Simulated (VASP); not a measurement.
# AlAu5 (P6/mmm) in VASP: single point with r2SCAN

Aim: the single point of AlAu5 with r2SCAN.

Program: VASP 6.6.1. These are calculated values, not measurements. Logs are shortened: lines on timing, memory, paths and dates and some standing lists are left out, and cuts for length are marked.

### 1 The cell of the first run

The structure is hexagonal, space group P6/mmm (No. 191). Conventional cell: a = 5.398 Å, b = 5.398 Å, c = 4.762 Å, α = 90.00°, β = 90.00°, γ = 120.00°. Al (site symmetry 6/mmm) has 18 Au at 3.12 to 3.60 Å within 4.1 Å. Au (site symmetry -6m2) has 9 Au at 2.85 to 3.12 Å and 3 Al at 3.12 Å within 3.7 Å. Au (site symmetry mmm) has 8 Au at 2.70 to 2.85 Å and 4 Al at 3.60 Å within 3.6 Å.

### 2 Single point, r2SCAN

File POSCAR:

```
AlAu5
1.0
    5.3978931449      0.0000000000      0.0000000000
   -2.6989465725      4.6747125904      0.0000000000
    0.0000000000      0.0000000000      4.7616781588
Al Au
1 5
Direct
    0.0000000000      0.0000000000      0.0000000000
    0.3333333333      0.6666666667      0.0000000000
    0.6666666667      0.3333333333      0.0000000000
    0.5000000000      0.0000000000      0.5000000000
    0.5000000000      0.5000000000      0.5000000000
    0.0000000000      0.5000000000      0.5000000000
```

File INCAR.step1:

```
SYSTEM = AlAu5
  PREC = Accurate
  ENCUT = 550
  ISMEAR = -1
  SIGMA = 0.0101
  LREAL = .FALSE.
  LASPH = .TRUE.
  NELM = 120
  NBANDS = 38
  GGA = PE
  ALGO = Normal
  EDIFF = 1E-5
  LWAVE = .TRUE.
  LCHARG = .FALSE.
  GGA_COMPAT = .FALSE.
```

File INCAR.step2:

```
SYSTEM = AlAu5
  PREC = Accurate
  ENCUT = 550
  EDIFF = 1E-6
  ISMEAR = -1
  SIGMA = 0.0101
  LREAL = .FALSE.
  LASPH = .TRUE.
  NELM = 120
  ALGO = Normal
  ISIF = 2
  LWAVE = .FALSE.
  LCHARG = .TRUE.
  METAGGA = R2SCAN
  LMIXTAU = .TRUE.
  LELF = .TRUE.
  LVHAR = .TRUE.
  NBANDS = 38
  ISTART = 1
  GGA_COMPAT = .FALSE.
```

File KPOINTS:

```
regular mesh
0
G
  7 7 8
  0 0 0
```

Potentials or basis: VASP PAW PBE potentials, release 64 (Al, Au).

Started as:

```sh
$ cat potpaw_PBE.64/Al/POTCAR potpaw_PBE.64/Au/POTCAR > POTCAR
$ cp INCAR.step1 INCAR
$ mpirun -np 1 vasp_std > vasp.out
$ cp INCAR.step2 INCAR
$ mpirun -np 1 vasp_std > vasp.out
```

OUTCAR:

```text
SYSTEM = AlAu5
   PREC = Accurate
   ENCUT = 550
   EDIFF = 1E-6
   ISMEAR = -1
   LREAL = .FALSE.
   LASPH = .TRUE.
   NELM = 120
   ISIF = 2
   METAGGA = R2SCAN
   ISTART = 1

 ion  position               nearest neighbor table
   1  0.000  0.000  0.000-   2 3.12   3 3.12   3 3.12   2 3.12   3 3.12   2 3.12
   2  0.333  0.667  0.000-   6 2.85   6 2.85   4 2.85   4 2.85   5 2.85   5 2.85   3 3.12   3 3.12
                             1 3.12   1 3.12   1 3.12   3 3.12
   3  0.667  0.333  0.000-   6 2.85   6 2.85   4 2.85   4 2.85   5 2.85   5 2.85   2 3.12   2 3.12
                             1 3.12   1 3.12   1 3.12   2 3.12
   4  0.500  0.000  0.500-   6 2.70   6 2.70   5 2.70   5 2.70   2 2.85   3 2.85   2 2.85   3 2.85

   5  0.500  0.500  0.500-   6 2.70   6 2.70   4 2.70   4 2.70   2 2.85   3 2.85   2 2.85   3 2.85

   6  0.000  0.500  0.500-   4 2.70   4 2.70   5 2.70   5 2.70   2 2.85   3 2.85   2 2.85   3 2.85

  LATTYP: Found a hexagonal cell.
 ALAT       =     5.3978931449
 C/A-ratio  =     0.8821364245

  Lattice vectors:

 A1 = (   5.3978931449,   0.0000000000,   0.0000000000)
 A2 = (  -2.6989465725,   4.6747125904,   0.0000000000)
 A3 = (   0.0000000000,   0.0000000000,   4.7616781588)

Analysis of symmetry for initial positions (statically):
=====================================================================
 Subroutine PRICEL returns:
 Original cell was already a primitive cell.

 Routine SETGRP: Setting up the symmetry group for a
 hexagonal supercell.

 Subroutine GETGRP returns: Found 24 space group operations
 (whereof 24 operations were pure point group operations)
 out of a pool of 24 trial point group operations.

The static configuration has the point symmetry D_6h.

Analysis of symmetry for dynamics (positions and initial velocities):
=====================================================================
 Subroutine PRICEL returns:
 Original cell was already a primitive cell.

 Routine SETGRP: Setting up the symmetry group for a
 hexagonal supercell.

 Subroutine GETGRP returns: Found 24 space group operations
 (whereof 24 operations were pure point group operations)
 out of a pool of 24 trial point group operations.

The dynamic configuration has the point symmetry D_6h.

 Subroutine INISYM returns: Found 24 space group operations
 (whereof 24 operations are pure point group operations),
 and found     1 'primitive' translations

[... 101 lines left out ...]
   NELM   =    120;   NELMIN=  2; NELMDL=  0     # of ELM steps
   EDIFF  = 0.1E-05   stopping-criterion for ELM
   LREAL  =      F    real-space projection
   EDIFFG = 0.1E-04   stopping-criterion for IOM
   NSW    =      0    number of steps for IOM
   IBRION =     -1    ionic relax: 0-MD 1-quasi-New 2-CG
   NFREE  =      0    steps in history (QN), initial steepest desc. (CG)
   ISIF   =      2    stress and relaxation
   ISYM   =      2    0-nonsym 1-usesym 2-fastsym
   POTIM  = 0.5000    time-step for ionic-motion
   TEBEG  =    0.0;   TEEND  =   0.0 temperature during run
   PSTRESS=    0.0 pullay stress
   NELECT =      58.0000    total number of electrons
   NUPDOWN=      -1.0000    fix difference up-down
   EMIN   =  10.00;   EMAX   =-10.00  energy-range for DOS
   EFERMI =   0.00;   METHOD = LEGACY
   ISMEAR =    -1;   SIGMA  =   0.01  broadening in eV -4-tet -1-fermi 0-gaus
   EFERMI_NEDOS =   21; number of points for ismear=-14 and -15
   IALGO  =     38    algorithm
   IMIX   =      4    mixing-type and parameters
     AMIX     =   0.40;   BMIX     =  1.00
     AMIX_MAG =   1.60;   BMIX_MAG =  1.00
  volume/ion in A,a.u.               =      20.03       135.14
  Fermi-wavevector in a.u.,A,eV,Ry     =   1.284215  2.426815 22.438841  1.649208
  Thomas-Fermi vector in A             =   2.416422
   LORBIT       =      0    0 simple, 1 ext, 2 COOP (PROOUT), +10 PAW based schemes
   METAGGA = R2SCAN    functional components
   LHFCALC =     F    Hartree Fock is set to
   AEXX    =    0.0000 exact exchange contribution
   IVDW    =     0    specifies the selected vdW correction
   LEPSILON=     F    determine dielectric tensor
   LRPA    =     F    only Hartree local field effects (RPA)
 non-spin polarized calculation
  energy-cutoff  :      550.00
  volume of cell :      120.15
 maximum number of plane-waves:      3558
 NGX is ok and might be reduce to    42

 number of electron      58.0000001 magnetization

 Free energy of the ion-electron system (eV)
  ---------------------------------------------------
  ext. energy  EPLUGINS =         0.00000000
  ---------------------------------------------------
  free energy    TOTEN  =      -258.64672938 eV

  energy without entropy =     -258.64581268  energy(sigma->0) =     -258.64627103

 E-fermi :   7.1884     XC(G=0): -12.0390

 val. band max:        7.1775134171   @ k =   0.4286  -0.0000   0.2500
 cond. band min:       7.1900784319   @ k =   0.2857   0.2857   0.3750
 fundamental gap:      0.0125650148
 Fermi energy:         7.1884228123

 k-point     1 :       0.0000    0.0000    0.0000
  band No.  band energies     occupation
      1      -2.5717      2.00000
      2      -0.6532      2.00000
      3       0.7742      2.00000
      4       0.7742      2.00000
      5       0.8167      2.00000
      6       1.2849      2.00000
[... 973 lines left out ...]
     37      14.2361      0.00000
     38      15.1345      0.00000

 [... further k-points ...]

------------------------ aborting loop because EDIFF is reached ----------------------------------------

  FORCE on cell =-STRESS in cart. coord.  units (eV):
  Direction    XX          YY          ZZ          XY          YZ          ZX
  --------------------------------------------------------------------------------------
  -------------------------------------------------------------------------------------
  Total        0.1202476      0.1202476      0.1677061     -0.0000000      0.0000000      0.0000000
  in kB        1.6034219      1.6034219      2.2362490     -0.0000000      0.0000000      0.0000000
  external PRESSURE =       1.8143643 kB  Pullay stress =       0.0000000 kB

 VOLUME and BASIS-vectors are now :
 -----------------------------------------------------------------------------
  energy-cutoff  :      550.00
  volume of cell :      120.15
      direct lattice vectors                 reciprocal lattice vectors
     5.397893145  0.000000000  0.000000000     0.185257465  0.106958447  0.000000000
    -2.698946573  4.674712590  0.000000000     0.000000000  0.213916894  0.000000000
     0.000000000  0.000000000  4.761678159     0.000000000  0.000000000  0.210009994

 POSITION                                       TOTAL-FORCE (eV/Angst)
 -----------------------------------------------------------------------------------
      0.00000      0.00000      0.00000         0.000000      0.000000      0.000000
     -0.00000      3.11648      0.00000         0.000000     -0.000000     -0.000000
      2.69895      1.55824      0.00000        -0.000000      0.000000      0.000000
      2.69895      0.00000      2.38084         0.000000      0.000000      0.000000
      1.34947      2.33736      2.38084         0.000000      0.000000      0.000000
     -1.34947      2.33736      2.38084         0.000000      0.000000      0.000000
 -----------------------------------------------------------------------------------
    total drift:                               -0.000000     -0.000000      0.000000

  FREE ENERGIE OF THE ION-ELECTRON SYSTEM (eV)
  ---------------------------------------------------
  free  energy   TOTEN  =      -258.6467293767 eV

  energy  without entropy=     -258.6458126783  energy(sigma->0) =     -258.64627103
```

OUTCAR.step1:

```text
SYSTEM = AlAu5
   PREC = Accurate
   ENCUT = 550
   ISMEAR = -1
   LREAL = .FALSE.
   LASPH = .TRUE.
[... 1225 lines left out ...]
      2.69895      0.00000      2.38084        -0.000000      0.000000      0.000000
      1.34947      2.33736      2.38084        -0.000000      0.000000      0.000000
     -1.34947      2.33736      2.38084        -0.000000      0.000000      0.000000
 -----------------------------------------------------------------------------------
    total drift:                               -0.000000     -0.000000      0.000000

  FREE ENERGIE OF THE ION-ELECTRON SYSTEM (eV)
  ---------------------------------------------------
  free  energy   TOTEN  =       -19.0964515906 eV

  energy  without entropy=      -19.0956723354  energy(sigma->0) =      -19.09606196
```

It took 11 min on 1 thread of Oxide Virtual Turin-like, shared host; peak memory 0.32 GiB.

Results:

| Quantity | Value |
| --- | --- |
| Free energy | -258.6467 eV |
| Pressure | 0.2 GPa |
| Band gap on the k mesh | zero (bands 29 and 30 overlap by 2.66 eV) |

Levels at points of the mesh, in eV from the Fermi level:
```csv
k point,band 27,band 28,band 29,band 30,band 31,band 32
"(0.00, 0.00, 0.00)",-0.81,-0.67,-0.17,1.05,1.05,2.42
"(0.00, 0.00, 0.50)",-1.23,-0.28,0.22,1.90,1.90,2.89
```

Caveat: the PAW data sets were made with another functional, which shifts forces and pressure a little; spin-orbit coupling is left out, which moves the levels of the heavy elements.
